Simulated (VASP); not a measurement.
Crystal: BaTeH6.

```
Ba Te H
1.0
    -0.01480    4.47977    4.42745
     4.45167   -0.05863    4.47128
     4.47252    4.54445   -0.07948
Ba Te H
1 1 6
Direct
  0.51092 0.50809 0.50391
  0.01290 0.98748 0.99333
  0.78082 0.20315 0.22892
  0.20939 0.77770 0.78520
  0.20879 0.79597 0.22134
  0.78460 0.20808 0.79620
  0.22795 0.21604 0.78964
  0.78437 0.79354 0.20294
```

| Property | Result |
| --- | --- |
| Program | VASP 6.6.1 |
| Task | relaxation of cell and atoms |
| Functional | PBEsol |
| Potentials or basis | VASP PAW PBE potentials, release 64 (Ba_sv, Te, H) |
| Cutoff | 600 eV |
| k mesh | 4 × 4 × 4 |
| Occupations | fermi-dirac, width 0.05 eV |
| Spin | no spin polarisation |

At the start: pressure 0.4 GPa; volume 22.78 Å³/atom.

Task: How do energy, volume and symmetry change on relaxing?

Result: Over 28 steps the energy falls by 13.8 meV/atom and the volume is 23.26 Å³/atom (+2.1 %); space group P1 (No. 1, to 0.1 Å) before, Fm-3m (No. 225, to 0.1 Å).

Step by step:
```csv
step,energy change (eV),largest force (eV/Å),pressure (GPa),volume (Å³)
1,0.0000,1.5399,0.37,182.20
2,-0.0832,0.2284,0.15,183.58
3,-0.0862,0.2344,0.11,183.90
4,-0.0922,0.1683,0.08,184.42
5,-0.1005,0.1135,0.00,185.97
6,-0.1033,0.0544,-0.02,186.21
7,-0.1034,0.0669,-0.03,186.27
8,-0.1048,0.0464,-0.02,186.20
9,-0.1062,0.1157,-0.01,186.05
10,-0.1073,0.0618,0.00,185.99
11,-0.1078,0.0502,0.01,185.89
12,-0.1082,0.0439,0.01,185.90
13,-0.1091,0.0383,0.01,185.93
14,-0.1083,0.0890,0.02,185.99
15,-0.1092,0.0485,0.01,185.95
16,-0.1095,0.0168,0.00,186.06
17,-0.1095,0.0239,0.00,186.07
18,-0.1097,0.0128,0.00,186.09
19,-0.1097,0.0257,-0.01,186.12
20,-0.1098,0.0203,-0.01,186.10
21,-0.1099,0.0178,0.00,186.05
22,-0.1100,0.0159,0.00,186.05
23,-0.1102,0.0280,0.00,186.05
24,-0.1101,0.0760,0.01,186.05
25,-0.1102,0.0485,0.01,186.05
26,-0.1102,0.0440,0.00,186.05
27,-0.1103,0.0307,0.00,186.07
28,-0.1104,0.0089,0.00,186.09
```

Final structure:
```
Ba Te H
1.0
    -0.00729    4.50509    4.50359
     4.52617   -0.03008    4.52729
     4.52739    4.52940   -0.03244
Ba Te H
1 1 6
Direct
  0.50279 0.49844 0.50303
  0.00248 0.99870 0.00289
  0.78728 0.21126 0.21829
  0.21692 0.78721 0.78721
  0.21543 0.78229 0.21823
  0.79077 0.21430 0.78744
  0.21730 0.21133 0.79273
  0.78677 0.78652 0.21166
```

Caveat: the PAW data sets were made with another functional, which shifts forces and pressure a little.

Time and hardware: the PBEsol cell relaxation behind this (8 atoms in its input) needed 28 min on one MPI rank of Intel Xeon 6975P-C (Granite Rapids). The command was `mpirun -np 1 vasp_std > vasp.out`. The host was shared with other jobs.
